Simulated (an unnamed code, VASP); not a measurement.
Given: the input of a run of the unnamed code on CuI.

The input input.yaml:

```yaml
crystal:
  lattice:
    - [0.0, 3.0713927327, 3.0713927327]
    - [3.0713927327, 0.0, 3.0713927327]
    - [3.0713927327, 3.0713927327, 0.0]
  atoms:
    - { symbol: I, position: [0.0, 0.0, 0.0] }
    - { symbol: Cu, position: [0.75, 0.75, 0.75] }
hamiltonian:
  xc: pbesol
  pseudopotentials: { kind: paw_fr }
magnetization:
  noncollinear: true
  spin_orbit: true
kpoints:
  mp_grid: { grid: [8, 8, 8] }
scf:
  occupations: { method: fermi_dirac, width: 0.05 }
output:
  forces: true
  stress: true
  eigenvalues: true
```

Potentials or basis: unnamed-code PAW.

Run with:

```bash
$ dft run input.yaml --threads 2 --pin off --max-ram 5120MiB --backend cpu --events-out ev --progress --plain --runs-dir out
```

Set up the same calculation for VASP 6.6.1. Potentials there: VASP PAW PBE potentials, release 64 (I, Cu).

As run (the cutoff follows the program's own potentials):

File INCAR:

```
SYSTEM = CuI
PREC = Accurate
ENCUT = 520
EDIFF = 1E-6
ISMEAR = -1
SIGMA = 0.05
LREAL = .False.
LASPH = .True.
NELM = 150
ALGO = Normal
ISIF = 2
LWAVE = .False.
LCHARG = .True.
LNONCOLLINEAR = .True.
MAGMOM = 0 0 0 0 0 0
LORBIT = 11
LSORBIT = .True.
GGA_COMPAT = .False.
LORBMOM = .True.
LMAXMIX = 4
GGA = PS
LVHAR = .True.
NBANDS = 30
```

KPOINTS

```
regular mesh
0
Gamma
  8 8 8
  0 0 0
```

The input POSCAR:

```
CuI
1.0
    0.0000000000      3.0713927327      3.0713927327
    3.0713927327      0.0000000000      3.0713927327
    3.0713927327      3.0713927327      0.0000000000
I Cu
1 1
Direct
    0.0000000000      0.0000000000      0.0000000000
    0.7500000000      0.7500000000      0.7500000000
```

Potentials or basis: VASP PAW PBE potentials, release 64 (I, Cu).

Launch:

```console
$ cat potpaw_PBE.64/I/POTCAR potpaw_PBE.64/Cu/POTCAR > POTCAR
$ mpirun -np 1 vasp_ncl > vasp.out
```

Both were run:

|  | VASP | unnamed code | unnamed code less VASP |
| --- | --- | --- | --- |
| pressure (GPa) | -3.7 | -3.8 | -0.10 |

VASP's potentials were made for PBE, not for PBEsol. VASP's potentials hold 18 valence electrons a cell and the unnamed code's 36, so a difference there can come from the potentials and not from the codes.

Cost of the runs:

- unnamed code: 10 s of wall time on 2 threads of an Arm Neoverse V1, started by `dft run input.yaml --threads 2 --pin off --max-ram 5120MiB --backend cpu --events-out ev --progress --plain --runs-dir out`.

Each time is that of a single run on a shared host, so it is rough. A time includes anything else that the run computed. The unnamed code was a development build.
